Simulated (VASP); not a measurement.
A run of VASP 6.6.1:

Contents of POSCAR:

```
BeTe
1.0
    0.0000000000      2.7700000000      2.7700000000
    2.7700000000      0.0000000000      2.7700000000
    2.7700000000      2.7700000000      0.0000000000
Be Te
1 1
Direct
    0.0000000000      0.0000000000      0.0000000000
    0.2500000000      0.2500000000      0.2500000000
```

File INCAR.step1:

```
SYSTEM = BeTe
PREC     = Accurate       ! precision mode
ENCUT    = 500            ! plane-wave cutoff, eV
EDIFF    = 1E-8           ! SCF threshold, eV
ISMEAR   = 0              ! smearing method
SIGMA    = 0.01           ! smearing width, eV
LREAL    = .False.        ! projectors in reciprocal space
LASPH    = .True.         ! aspherical terms in the spheres
NELM     = 60             ! most SCF steps
ALGO     = Normal         ! electronic algorithm
LWAVE    = .True.         ! write WAVECAR
LCHARG   = .False.        ! write CHGCAR
```

INCAR.step2

```
SYSTEM = BeTe
PREC     = Accurate       ! precision mode
ENCUT    = 500            ! plane-wave cutoff, eV
EDIFF    = 1E-8           ! SCF threshold, eV
ISMEAR   = 0              ! smearing method
SIGMA    = 0.01           ! smearing width, eV
LREAL    = .False.        ! projectors in reciprocal space
LASPH    = .True.         ! aspherical terms in the spheres
NELM     = 1              ! most SCF steps
ALGO     = Exact          ! electronic algorithm
LWAVE    = .True.         ! write WAVECAR
LCHARG   = .False.        ! write CHGCAR
NBANDS   = 84             ! bands
LOPTICS  = .True.         ! frequency-dependent dielectric function
ISTART   = 1
```

The input INCAR.step3:

```
SYSTEM = BeTe
PREC     = Accurate       ! precision mode
ENCUT    = 500            ! plane-wave cutoff, eV
EDIFF    = 1E-8           ! SCF threshold, eV
ISMEAR   = 0              ! smearing method
SIGMA    = 0.01           ! smearing width, eV
LREAL    = .False.        ! projectors in reciprocal space
LASPH    = .True.         ! aspherical terms in the spheres
ALGO     = EVGW0          ! electronic algorithm
LWAVE    = .False.        ! write WAVECAR
LCHARG   = .False.        ! write CHGCAR
NELMGW   = 1            
NBANDS   = 84             ! bands
ENCUTGW  = 100.0          ! cutoff of the response function
NOMEGA   = 48             ! frequency points
PRECFOCK = Fast         
ISTART   = 1            
NBANDSGW = 12
```

KPOINTS

```
Automatic mesh
0
Gamma
  4 4 4
  0 0 0
```

Potentials or basis: VASP PAW LDA potentials, release 64 (Be_GW, Te_GW).

Launch:

```bash
$ cat potpaw_LDA.64/Be_GW/POTCAR potpaw_LDA.64/Te_GW/POTCAR > POTCAR
$ cp INCAR.step1 INCAR
$ mpirun -np 1 vasp_std > vasp.out
$ cp INCAR.step2 INCAR
$ mpirun -np 1 vasp_std > vasp.out
$ cp INCAR.step3 INCAR
$ mpirun -np 1 vasp_std > vasp.out
```

Hardware: 1 thread of Intel Xeon 8259CL (shared host).

**Question.** Estimate the wall time of this run.

**Answer.** Run time: 110 s on 1 thread of Intel Xeon 8259CL, on a shared host, peak memory 0.4 GiB. Counts: k points 8.
